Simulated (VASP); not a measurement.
Set up this calculation in VASP 6.6.1, as the native input.

* Task: single point
* Functional: r2SCAN
* Potentials or basis: VASP PAW PBE potentials, release 64 (Zn, O_h)
* Cutoff: 1480 eV
* k mesh: 10 × 10 × 10
* Occupations: gaussian, width 0.01 eV
* Spin: no spin polarisation
* Dipole correction: no
* Further INCAR settings: ALGO = Normal; EDIFF = 1e-06; NBANDS = 16

Crystal: ZnO.

```
CELL_PARAMETERS angstrom
0.00000 2.14444 2.14444
2.14444 0.00000 2.14444
2.14444 2.14444 0.00000
ATOMIC_POSITIONS crystal
Zn 0.00000 0.00000 0.00000
O 0.50000 0.50000 0.50000
```

This cell differs from its parent crystal: strain +0.5%.

One way to write it, as run:

POSCAR

```
ZnO
1.0
    0.0000000000      2.1444392384      2.1444392384
    2.1444392384      0.0000000000      2.1444392384
    2.1444392384      2.1444392384      0.0000000000
Zn O
1 1
Direct
    0.0000000000      0.0000000000      0.0000000000
    0.5000000000      0.5000000000      0.5000000000
```

INCAR.step1

```
SYSTEM = ZnO
PREC = Accurate
ENCUT = 1480
ISMEAR = 0
SIGMA = 0.01
LREAL = .FALSE.
LASPH = .TRUE.
NELM = 120
NBANDS = 16
GGA = PE
ALGO = Normal
EDIFF = 1E-5
LWAVE = .TRUE.
LCHARG = .FALSE.
GGA_COMPAT = .FALSE.
```

INCAR.step2

```
SYSTEM = ZnO
PREC = Accurate
ENCUT = 1480
EDIFF = 1E-6
ISMEAR = 0
SIGMA = 0.01
LREAL = .FALSE.
LASPH = .TRUE.
NELM = 120
ALGO = Normal
ISIF = 2
LWAVE = .FALSE.
LCHARG = .FALSE.
METAGGA = R2SCAN
LMIXTAU = .TRUE.
NBANDS = 16
ISTART = 1
GGA_COMPAT = .FALSE.
```

KPOINTS

```
Automatic mesh
0
G
  10 10 10
  0 0 0
```

Potentials or basis: VASP PAW PBE potentials, release 64 (Zn, O_h).

The run is started by

```bash
$ cat potpaw_PBE.64/Zn/POTCAR potpaw_PBE.64/O_h/POTCAR > POTCAR
$ cp INCAR.step1 INCAR
$ mpirun -np 1 vasp_std > vasp.out
$ cp INCAR.step2 INCAR
$ mpirun -np 1 vasp_std > vasp.out
```

It gave:

The pressure is -1.7 GPa and the band gap on the k mesh is 1.48 eV (least direct gap 2.86 eV).

Caveat: the cell differs from its parent crystal (strain +0.5%); the structure was generated, so it needn't be the stable form of ZnO; the PAW data sets were made with another functional, which shifts forces and pressure a little.

Wall time 2.1 min on 1 thread of Intel(R) Xeon(R) 6975P-C (Granite Rapids), on a shared host, peak memory 0.31 GiB.
